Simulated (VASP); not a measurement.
# Mg2ZnS3 in VASP: notebook

The runs below take Mg2ZnS3 through relaxation of cell and atoms, single point, with PBE.

Program: VASP 6.6.1. These are calculated values, not measurements. Logs are shortened: lines on timing, memory, paths and dates and some standing lists are left out, and cuts for length are marked.

### Step 1. The cell of the first run

It takes space group P4/mmm (No. 123, tetragonal). Conventional cell: a = 5.076 Å, b = 5.076 Å, c = 5.201 Å, α = 90.00°, β = 90.00°, γ = 90.00°. Mg (site symmetry mmm) has 2 S at 2.60 Å within 3.4 Å. Zn (site symmetry 4/mmm) has 4 S at 2.54 Å within 3.3 Å. Within 3.3 Å of S (site symmetry mmm) lie 2 Zn at 2.54 Å and 2 S at 2.54 Å and 2 Mg at 2.60 Å. Within 3.3 Å of S (site symmetry 4/mmm) lie 4 S at 2.54 Å.

The cell was generated, and may not be a known phase.

### Step 2. Relaxation of cell and atoms, PBE

The input, INCAR:

```
ALGO = Normal
EDIFF = 1E-7
EDIFFG = -0.08
ENCUT = 600
GGA = PE
GGA_COMPAT = F
IBRION = 2
ISIF = 3
ISMEAR = 0
LASPH = T
LCHARG = F
LREAL = F
LWAVE = F
NELM = 120
NELMIN = 4
NSW = 36
PREC = Accurate
SIGMA = 0.15
```

The input, KPOINTS:

```
k-points
0
Gamma
  3 3 3
```

The input, POSCAR:

```
Mg2ZnS3
1.0
    5.0762185700      0.0000000000      0.0000000000
    0.0000000000      5.0762185700      0.0000000000
    0.0000000000      0.0000000000      5.2014574900
Mg Zn S
2 1 3
Direct
    0.5000000000      0.0000000000      0.5000000000
    0.0000000000      0.5000000000      0.5000000000
    0.5000000000      0.5000000000      0.0000000000
    0.5000000000      0.0000000000      0.0000000000
    0.0000000000      0.5000000000      0.0000000000
    0.0000000000      0.0000000000      0.0000000000
```

Potentials or basis: VASP PAW PBE potentials, release 64 (Mg, Zn, S).

Started as:

```console
> cat potpaw_PBE.64/Mg/POTCAR potpaw_PBE.64/Zn/POTCAR potpaw_PBE.64/S/POTCAR > POTCAR
> mpirun -np 1 vasp_std > vasp.out
```

OUTCAR:

```text
EDIFF = 1E-7
   EDIFFG = -0.08
   ENCUT = 600
   GGA = PE
   IBRION = 2
   ISIF = 3
   ISMEAR = 0
   LASPH = T
   LREAL = F
   NELM = 120
   NELMIN = 4
   NSW = 36
   PREC = Accurate

 ion  position               nearest neighbor table
   1  0.500  0.000  0.500-   4 2.60   4 2.60   2 3.59   2 3.59   2 3.59   2 3.59
   2  0.000  0.500  0.500-   5 2.60   5 2.60   1 3.59   1 3.59   1 3.59   1 3.59
   3  0.500  0.500  0.000-   4 2.54   5 2.54   4 2.54   5 2.54
   4  0.500  0.000  0.000-   3 2.54   6 2.54   3 2.54   6 2.54   1 2.60   1 2.60
   5  0.000  0.500  0.000-   3 2.54   6 2.54   6 2.54   3 2.54   2 2.60   2 2.60
   6  0.000  0.000  0.000-   4 2.54   5 2.54   5 2.54   4 2.54

  LATTYP: Found a simple tetragonal cell.
 ALAT       =     5.0762185700
 C/A-ratio  =     1.0246716957

  Lattice vectors:

 A1 = (   5.0762185700,   0.0000000000,   0.0000000000)
 A2 = (   0.0000000000,   5.0762185700,   0.0000000000)
 A3 = (   0.0000000000,   0.0000000000,   5.2014574900)

Analysis of symmetry for initial positions (statically):
=====================================================================
 Subroutine PRICEL returns:
 Original cell was already a primitive cell.

 Routine SETGRP: Setting up the symmetry group for a
 simple tetragonal supercell.

 Subroutine GETGRP returns: Found 16 space group operations
 (whereof 16 operations were pure point group operations)
 out of a pool of 16 trial point group operations.

The static configuration has the point symmetry D_4h.

Analysis of symmetry for dynamics (positions and initial velocities):
=====================================================================
 Subroutine PRICEL returns:
 Original cell was already a primitive cell.

 Routine SETGRP: Setting up the symmetry group for a
 simple tetragonal supercell.

 Subroutine GETGRP returns: Found 16 space group operations
 (whereof 16 operations were pure point group operations)
 out of a pool of 16 trial point group operations.

The dynamic configuration has the point symmetry D_4h.

 Subroutine INISYM returns: Found 16 space group operations
 (whereof 16 operations are pure point group operations),
 and found     1 'primitive' translations

----------------------------------------------------------------------------------------

                                     Primitive cell

  volume of cell :     134.0311

  direct lattice vectors                    reciprocal lattice vectors
     5.076218570  0.000000000  0.000000000     0.196997034  0.000000000  0.000000000
     0.000000000  5.076218570  0.000000000     0.000000000  0.196997034  0.000000000
[... 81 lines left out ...]
   ISYM   =      2    0-nonsym 1-usesym 2-fastsym
   POTIM  = 0.5000    time-step for ionic-motion
   TEBEG  =    0.0;   TEEND  =   0.0 temperature during run
   PSTRESS=    0.0 pullay stress
   NELECT =      34.0000    total number of electrons
   NUPDOWN=      -1.0000    fix difference up-down
   EMIN   =  10.00;   EMAX   =-10.00  energy-range for DOS
   EFERMI =   0.00;   METHOD = LEGACY
   ISMEAR =     0;   SIGMA  =   0.15  broadening in eV -4-tet -1-fermi 0-gaus
   EFERMI_NEDOS =   21; number of points for ismear=-14 and -15
   IALGO  =     38    algorithm
   IMIX   =      4    mixing-type and parameters
     AMIX     =   0.40;   BMIX     =  1.00
     AMIX_MAG =   1.60;   BMIX_MAG =  1.00
  volume/ion in A,a.u.               =      22.34       150.75
  Fermi-wavevector in a.u.,A,eV,Ry     =   1.036333  1.958385 14.612462  1.073986
  Thomas-Fermi vector in A             =   2.170719
   LORBIT       =      0    0 simple, 1 ext, 2 COOP (PROOUT), +10 PAW based schemes
   GGA     = PE    functional components
   LHFCALC =     F    Hartree Fock is set to
   AEXX    =    0.0000 exact exchange contribution
   IVDW    =     0    specifies the selected vdW correction
   LEPSILON=     F    determine dielectric tensor
   LRPA    =     F    only Hartree local field effects (RPA)
 conjugate gradient relaxation of ions
 non-spin polarized calculation
 Gauss-broadening in eV      SIGMA  =   0.15
  energy-cutoff  :      600.00
  volume of cell :      134.03
 maximum number of plane-waves:      4484
 NGX is ok and might be reduce to    42

--------------------------------------- Ionic step        1  -------------------------------------------

 number of electron      33.9999997 magnetization

 Free energy of the ion-electron system (eV)
  ---------------------------------------------------
  ext. energy  EPLUGINS =         0.00000000
  ---------------------------------------------------
  free energy    TOTEN  =       -15.87688696 eV

  energy without entropy =      -15.81765405  energy(sigma->0) =      -15.84727050

------------------------ aborting loop because EDIFF is reached ----------------------------------------

  FORCE on cell =-STRESS in cart. coord.  units (eV):
  Direction    XX          YY          ZZ          XY          YZ          ZX
  --------------------------------------------------------------------------------------
  -------------------------------------------------------------------------------------
  Total       -0.8641162     -0.8641162     -2.7026282      0.0000000      0.0000000      0.0000000
  in kB      -10.3294468    -10.3294468    -32.3065958      0.0000000      0.0000000      0.0000000
  external PRESSURE =     -17.6551631 kB  Pullay stress =       0.0000000 kB
[... 101 lines left out ...]
  FREE ENERGIE OF THE ION-ELECTRON SYSTEM (eV)
  ---------------------------------------------------
  free  energy   TOTEN  =       -15.9299879498 eV

  energy  without entropy=      -15.8769349267  energy(sigma->0) =      -15.90346144

[... ionic steps 4 to 11 ...]

--------------------------------------- Ionic step       12  -------------------------------------------

 number of electron      34.0000001 magnetization

------------------------ aborting loop because EDIFF is reached ----------------------------------------
[... 75 lines left out ...]
--------------------------------------- Ionic step       14  -------------------------------------------

 number of electron      33.9999996 magnetization

 Free energy of the ion-electron system (eV)
  ---------------------------------------------------
  ext. energy  EPLUGINS =         0.00000000
  ---------------------------------------------------
  free energy    TOTEN  =       -16.01353263 eV

  energy without entropy =      -15.94143204  energy(sigma->0) =      -15.97748233

 E-fermi :   3.5515     XC(G=0):  -8.9557

 val. band max:        3.4727624179   @ k =   0.3333   0.0000   0.3333
 cond. band min:       3.5640908335   @ k =   0.3333   0.3333   0.0000
 fundamental gap:      0.0913284156
 Fermi energy:         3.5514558190

 k-point     1 :       0.0000    0.0000    0.0000
  band No.  band energies     occupation
      1     -11.1956      2.00000
      2      -9.7133      2.00000
      3      -7.4161      2.00000
      4      -3.7640      2.00000
      5      -3.7640      2.00000
      6      -3.7577      2.00000
[... 166 lines left out ...]
  FREE ENERGIE OF THE ION-ELECTRON SYSTEM (eV)
  ---------------------------------------------------
  free  energy   TOTEN  =       -16.0135326276 eV

  energy  without entropy=      -15.9414320361  energy(sigma->0) =      -15.97748233

 reached required accuracy - stopping structural energy minimisation
```

It took 4.4 min on 1 thread of Intel Xeon 8481C, shared host; peak memory 0.28 GiB.

What came out:

* Free energy: -16.0135 eV
* Relaxed volume: 22.31 Å³/atom
* Relaxed cell: a = 5.320 Å, b = 5.320 Å, c = 4.729 Å, α = 90.00°, β = 90.00°, γ = 90.00°
* Space group after relaxing (to 0.1 Å): P4/mmm (No. 123)
* Energy gained by relaxing: 22.8 meV/atom
* Ionic steps: 14
* Pressure after relaxing: -0.1 GPa
* Band gap on the k mesh: zero (bands 17 and 18 overlap by 0.33 eV)

Step by step:
```
step  energy change (eV)  largest force (eV/Å)  pressure (GPa)  volume (Å³)
   1              0.0000                0.0000           -1.77       134.03
   2             -0.0479                0.0000           -0.24       129.30
   3             -0.0531                0.0000            0.48       127.38
   4             -0.0684                0.0000            0.41       127.64
   5             -0.0995                0.0000            0.70       128.27
   6              0.0008                0.0000            3.48       128.89
   7             -0.1064                0.0000            0.92       128.40
   8             -0.1067                0.0000            1.92       128.73
   9             -0.1139                0.0000            1.27       128.55
  10             -0.1146                0.0000            1.58       128.65
  11             -0.1251                0.0000            1.17       130.43
  12             -0.1282                0.0000            0.79       132.34
  13             -0.1351                0.0000            0.31       133.18
  14             -0.1366                0.0000           -0.06       133.85
```

Final structure:
```
Mg Zn S
1.0
     5.31987    0.00000    0.00000
     0.00000    5.31987    0.00000
     0.00000    0.00000    4.72941
Mg Zn S
2 1 3
Direct
  0.50000 0.00000 0.50000
  0.00000 0.50000 0.50000
  0.50000 0.50000 0.00000
  0.50000 0.00000 0.00000
  0.00000 0.50000 0.00000
  0.00000 0.00000 0.00000
```

Caveat: the k points lie up to 0.44 Å⁻¹ apart in the final cell; semilocal functionals underestimate gaps, and a narrow one can read as zero.

### Step 3. Single point, PBE

This run uses another cell than the first one, of 20.72 Å³/atom.

The input, INCAR:

```
SYSTEM = Mg2ZnS3
PREC = Accurate
ENCUT = 600
EDIFF = 1E-6
ISMEAR = 0
SIGMA = 0.15
LREAL = .FALSE.
LASPH = .TRUE.
NELM = 120
ALGO = Normal
ISIF = 2
LWAVE = .FALSE.
LCHARG = .FALSE.
GGA = PE
NBANDS = 26
GGA_COMPAT = .FALSE.
```

The input, KPOINTS:

```
regular mesh
0
G
  3 3 2
  0 0 0
```

The input, POSCAR:

```
Mg2ZnS3
1.0
    5.0184703062      0.0000000000      0.0000000000
    0.0000000000      5.0184703062      0.0000000000
    0.0000000000      0.0000000000      4.9373606141
Mg Zn S
2 1 3
Direct
    0.5000000000      0.0000000000      0.5607646843
    0.0000000000      0.5000000000      0.5607646843
    0.5000000000      0.5000000000      0.0623860124
    0.0000000000      0.0000000000      0.5480592788
    0.5000000000      0.0000000000      0.0597290301
    0.0000000000      0.5000000000      0.0597290301
```

Potentials or basis: VASP PAW PBE potentials, release 64 (Mg, Zn, S).

Started as:

```console
> cat potpaw_PBE.64/Mg/POTCAR potpaw_PBE.64/Zn/POTCAR potpaw_PBE.64/S/POTCAR > POTCAR
> mpirun -np 1 vasp_std > vasp.out
```

OUTCAR:

```text
SYSTEM = Mg2ZnS3
   PREC = Accurate
   ENCUT = 600
   EDIFF = 1E-6
   ISMEAR = 0
   LREAL = .FALSE.
   LASPH = .TRUE.
   NELM = 120
   ISIF = 2
   GGA = PE

 ion  position               nearest neighbor table
   1  0.500  0.000  0.561-   5 2.46   5 2.47   4 2.51   4 2.51   2 3.55   2 3.55   2 3.55   2 3.55

   2  0.000  0.500  0.561-   6 2.46   6 2.47   4 2.51   4 2.51   1 3.55   1 3.55   1 3.55   1 3.55

   3  0.500  0.500  0.062-   5 2.51   6 2.51   5 2.51   6 2.51
   4  0.000  0.000  0.548-   1 2.51   2 2.51   2 2.51   1 2.51
   5  0.500  0.000  0.060-   1 2.46   1 2.47   3 2.51   3 2.51
   6  0.000  0.500  0.060-   2 2.46   2 2.47   3 2.51   3 2.51

  LATTYP: Found a simple tetragonal cell.
 ALAT       =     5.0184703062
 C/A-ratio  =     0.9838377659

  Lattice vectors:

 A1 = (   5.0184703062,   0.0000000000,   0.0000000000)
 A2 = (   0.0000000000,   5.0184703062,   0.0000000000)
 A3 = (   0.0000000000,   0.0000000000,   4.9373606141)

Analysis of symmetry for initial positions (statically):
=====================================================================
 Subroutine PRICEL returns:
 Original cell was already a primitive cell.

 Routine SETGRP: Setting up the symmetry group for a
 simple tetragonal supercell.

 Subroutine GETGRP returns: Found  8 space group operations
 (whereof  8 operations were pure point group operations)
 out of a pool of 16 trial point group operations.

The static configuration has the point symmetry C_4v.

Analysis of symmetry for dynamics (positions and initial velocities):
=====================================================================
 Subroutine PRICEL returns:
 Original cell was already a primitive cell.

 Routine SETGRP: Setting up the symmetry group for a
 simple tetragonal supercell.

 Subroutine GETGRP returns: Found  8 space group operations
[... 111 lines left out ...]
     AMIX     =   0.40;   BMIX     =  1.00
     AMIX_MAG =   1.60;   BMIX_MAG =  1.00
  volume/ion in A,a.u.               =      20.72       139.86
  Fermi-wavevector in a.u.,A,eV,Ry     =   1.062564  2.007956 15.361565  1.129043
  Thomas-Fermi vector in A             =   2.198019
   LORBIT       =      0    0 simple, 1 ext, 2 COOP (PROOUT), +10 PAW based schemes
   GGA     = PE    functional components
   LHFCALC =     F    Hartree Fock is set to
   AEXX    =    0.0000 exact exchange contribution
   IVDW    =     0    specifies the selected vdW correction
   LEPSILON=     F    determine dielectric tensor
   LRPA    =     F    only Hartree local field effects (RPA)
 non-spin polarized calculation
 Gauss-broadening in eV      SIGMA  =   0.15
  energy-cutoff  :      600.00
  volume of cell :      124.35
 maximum number of plane-waves:      4156
   NGX = 21   NGY = 21   NGZ = 19

 number of electron      34.0000016 magnetization

 Free energy of the ion-electron system (eV)
  ---------------------------------------------------
  ext. energy  EPLUGINS =         0.00000000
  ---------------------------------------------------
  free energy    TOTEN  =       -19.35135715 eV

  energy without entropy =      -19.30095363  energy(sigma->0) =      -19.32615539

 E-fermi :   2.9491     XC(G=0):  -9.1955

 val. band max:        2.8876692653   @ k =   0.3333   0.3333   0.0000
 cond. band min:       3.0722596883   @ k =   0.3333   0.3333   0.5000
 fundamental gap:      0.1845904230
 Fermi energy:         2.9490560941

 k-point     1 :       0.0000    0.0000    0.0000
  band No.  band energies     occupation
      1     -10.1438      2.00000
      2      -8.7356      2.00000
      3      -8.5943      2.00000
      4      -3.9370      2.00000
      5      -3.9106      2.00000
      6      -3.9106      2.00000
[... 163 lines left out ...]
     25       9.4554      0.00000
     26       9.9778      0.00000

------------------------ aborting loop because EDIFF is reached ----------------------------------------

  FORCE on cell =-STRESS in cart. coord.  units (eV):
  Direction    XX          YY          ZZ          XY          YZ          ZX
  --------------------------------------------------------------------------------------
  -------------------------------------------------------------------------------------
  Total       -0.0611952     -0.0611952     -0.1004763      0.0000000     -0.0000000      0.0000000
  in kB       -0.7884799     -0.7884799     -1.2946036      0.0000000     -0.0000000      0.0000000
  external PRESSURE =      -0.9571878 kB  Pullay stress =       0.0000000 kB

 VOLUME and BASIS-vectors are now :
 -----------------------------------------------------------------------------
  energy-cutoff  :      600.00
  volume of cell :      124.35
      direct lattice vectors                 reciprocal lattice vectors
     5.018470306  0.000000000  0.000000000     0.199263907  0.000000000  0.000000000
     0.000000000  5.018470306  0.000000000     0.000000000  0.199263907  0.000000000
     0.000000000  0.000000000  4.937360614     0.000000000  0.000000000  0.202537363

 POSITION                                       TOTAL-FORCE (eV/Angst)
 -----------------------------------------------------------------------------------
      2.50924      0.00000      2.76870        -0.000000     -0.000000     -0.003612
      0.00000      2.50924      2.76870        -0.000000     -0.000000     -0.003612
      2.50924      2.50924      0.30802        -0.000000      0.000000     -0.006993
      0.00000      0.00000      2.70597         0.000000     -0.000000      0.018427
      2.50924      0.00000      0.29490        -0.000000     -0.000000     -0.002105
      0.00000      2.50924      0.29490        -0.000000     -0.000000     -0.002105
 -----------------------------------------------------------------------------------
    total drift:                               -0.000000     -0.000000      0.000136

  FREE ENERGIE OF THE ION-ELECTRON SYSTEM (eV)
  ---------------------------------------------------
  free  energy   TOTEN  =       -19.3513571523 eV

  energy  without entropy=      -19.3009536251  energy(sigma->0) =      -19.32615539
```

stdout:

```text
POSCAR found type information on POSCAR MgZnS
 POSCAR found :  3 types and       6 ions
 scaLAPACK will be used
 LDA part: xc-table for (Slater+PW92), standard interpolation
 POSCAR, INCAR and KPOINTS ok, starting setup
 FFT: planning ... GRIDC
 FFT: planning ... GRID_SOFT
 FFT: planning ... GRID
 WAVECAR not read
 entering main loop
```

Run time: 24 s. Hardware: 1 thread of Intel Xeon 8481C, shared host; peak memory 0.25 GiB.

Results:

- Free energy: -19.3514 eV
- Pressure: -0.1 GPa
- Largest force: 0.018 eV/Å
- Band gap on the k mesh: zero (bands 17 and 18 overlap by 0.56 eV)

Forces on the atoms (eV/Å):
```
Mg   0.000  0.000 -0.004
Mg   0.000  0.000 -0.004
Zn   0.000  0.000 -0.007
S    0.000  0.000  0.018
S    0.000  0.000 -0.002
S    0.000  0.000 -0.002
```

Levels at points of the mesh, in eV from the Fermi level:
| k point | band 14 | band 15 | band 16 | band 17 | band 18 | band 19 | band 20 | band 21 |
| --- | --- | --- | --- | --- | --- | --- | --- | --- |
| (0.00, 0.00, 0.00) | -2.43 | -1.77 | -0.27 | -0.20 | -0.20 | 1.27 | 3.04 | 5.02 |
| (0.00, 0.00, 0.50) | -3.13 | -1.44 | -0.66 | -0.66 | -0.62 | 1.30 | 4.23 | 4.23 |

Caveat: the k points lie up to 0.64 Å⁻¹ apart, too coarse for converged energies and pressures of a metal; semilocal functionals underestimate gaps, and a narrow one can read as zero.

The gap in the log of VASP goes by the Fermi energy; the results here count the filled bands.